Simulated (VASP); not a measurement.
Runs of VASP 6.6.1 on LiF. The structure is that of space group Fm-3m (No. 225), or close to it. The cells are those of the table. 

| cell | gap on the mesh (eV) | pressure (GPa) |
| --- | --- | --- |
| a = 2.834, b = 2.834, c = 2.820 Å, angles 60.2, 60.2, 59.7°, 2 atoms | 9.25 | 2.7 |
| a = 2.863, b = 2.863, c = 2.848 Å, angles 60.2, 60.2, 59.7°, 2 atoms | (b) | 0.4 |
| a = 2.820, b = 2.820, c = 2.848 Å, angles 59.7, 59.7, 60.7°, 2 atoms | 9.25 | 2.8 |
| a = 2.877, b = 2.877, c = 2.905 Å, angles 59.7, 59.7, 60.7°, 2 atoms | 8.73 | -1.5 |
| a = 2.806, b = 2.806, c = 2.848 Å, angles 59.5, 59.5, 61.0°, 2 atoms | (c) | 3.7 |
| a = 2.891, b = 2.891, c = 2.848 Å, angles 60.5, 60.5, 59.0°, 2 atoms | (d) | (a) |
| a = 2.834, b = 2.834, c = 2.848 Å, angles 59.8, 59.8, 60.3°, 2 atoms | 9.17 | 1.9 |

Alike in all rows: task electric field gradients; level PBE; potentials or basis VASP PAW PBE potentials, release 64 (Li_sv, F); no spin polarisation; k mesh 10 × 10 × 10; cutoff (eV) 650; smearing fermi-dirac 0.03 eV.

Fill in the values left out.

(a) -0.8; (b) 8.98; (c) 9.33; (d) 8.78.

Caveats: the cell stands under pressure (at least some runs).

A k mesh can miss the band edges.

Timing: 7 timed runs behind this (inputs of 2 atoms) needed 8.5 to 13 s of wall time each (median 10 s), on one MPI rank of Intel Xeon 6975P-C (Granite Rapids). Launch command: `mpirun -np 1 vasp_std > vasp.out`. The hosts were shared with other jobs.
